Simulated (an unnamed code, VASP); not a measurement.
## Two plane-wave programs on Si3Se2

```
CELL_PARAMETERS angstrom
4.67948 0.00000 0.00000
0.00000 4.67948 0.00000
0.00000 0.00000 4.67948
ATOMIC_POSITIONS crystal
Si 0.50000 0.00000 0.00000
Si 0.00000 0.50000 0.00000
Si 0.00000 0.00000 0.50000
Se 0.50000 0.50000 0.50000
Se 0.00000 0.00000 0.00000
```

Change from the starting cell: species swapped into the Tl2F3 type (Pm-3m, No. 221).

Alike in both runs: task relaxation of cell and atoms; functional PBE; k mesh 4 × 4 × 4; occupations gaussian, width 0.2 eV; no spin polarisation.

```csv
,VASP,unnamed code
version,VASP 6.6.1,unnamed code
potentials or method,"VASP PAW PBE potentials, release 64 (Si, Se), cutoff 500 eV","scalar-relativistic, plane waves, PAW"
valence electrons in the cell,24,44
```

|  | VASP | unnamed code | unnamed code less VASP |
| --- | --- | --- | --- |
| gap on the k mesh at the Fermi level, each at its own relaxed structure (eV) | none | none | - |
| relaxed volume (Å³/atom) | 25.18 | 25.24 | +0.063 |
| relaxed cell length with the largest relative difference (Å) | 5.012 | 5.016 | +0.0042 |

A gap of «none» marks a metal or a gap that the smearing closes. VASP's potentials hold 24 valence electrons a cell and the unnamed code's 44, so a difference there can come from the potentials and not from the codes.

Noted on VASP's run: the volume moved by over 15 %.

How long it took:

|  | VASP | unnamed code |
| --- | --- | --- |
| wall time | not given | 29 s |
| run on | 1 core | 1 thread |
| processor | Intel Xeon 8259CL | Intel Xeon at 2.5 GHz (Skylake/Cascade Lake) |
| launch command | `mpirun -np 1 vasp_std > vasp.out` | `dft run input.yaml --threads 1 --pin off --max-ram 2560MiB --backend cpu --events-out ev --progress --plain --runs-dir out` |

Each time is that of a single run on a shared host, so it is rough. The unnamed code's time covers its whole relaxation, of 6 steps. The unnamed code was a development build.
